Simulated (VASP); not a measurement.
Write the native input for VASP 6.6.1 that does the following.

```
Task                   : single point
Functional             : PBE
Potentials or basis    : VASP PAW PBE potentials, release 64 (Ti_sv, Te)
Cutoff                 : 520 eV
k mesh                 : 12 × 12 × 1
Occupations            : fermi-dirac, width 0.02 eV
Spin                   : no spin polarisation
Dipole correction      : yes
Further INCAR settings : ALGO = Normal; EDIFF = 1e-07; NBANDS = 19
```

The structure of TiTe2 lies in POSCAR:

```
TiTe2
1.0
    3.7880850563      0.0000000000      0.0000000000
   -1.8940425281      3.2805778905      0.0000000000
    0.0000000000      0.0000000000     31.0348229728
Ti Te
1 2
Direct
    0.0000000000      0.0000000000      0.2899968209
    0.3333333333      0.6666666667      0.3450340296
    0.6666666667      0.3333333333      0.2349596123
```

The input as run:

INCAR

```
PREC     = Accurate       # precision mode
ENCUT    = 520            # plane-wave cutoff, eV
EDIFF    = 1E-7           # SCF threshold, eV
ISMEAR   = -1             # smearing method
SIGMA    = 0.02           # smearing width, eV
LREAL    = F              # projectors in reciprocal space
LASPH    = T              # aspherical terms in the spheres
NELM     = 60             # most SCF steps
ALGO     = Normal         # electronic algorithm
ISIF     = 2              # what is computed and relaxed
LWAVE    = F              # write WAVECAR
LCHARG   = F              # write CHGCAR
LDIPOL   = T            
IDIPOL   = 3            
DIPOL    = 0.5 0.5 0.290
GGA      = PE             # functional
NBANDS   = 19             # bands
```

KPOINTS

```
Automatic mesh
0
Gamma
  12 12 1
```

Potentials or basis: VASP PAW PBE potentials, release 64 (Ti_sv, Te).

Run with:

```sh
$ cat potpaw_PBE.64/Ti_sv/POTCAR potpaw_PBE.64/Te/POTCAR > POTCAR
$ mpirun -np 1 vasp_std > vasp.out
```

Results of the run:

- Largest force: 0.167 eV/Å
- Band gap on the k mesh: zero (bands 12 and 13 overlap by 0.46 eV)

Caveat: spin-orbit coupling is left out, which moves the levels of the heavy elements.

Wall time 2.6 min on 1 thread of Intel(R) Xeon(R) 6975P-C (Granite Rapids), with other jobs on the host, peak memory 0.53 GiB.
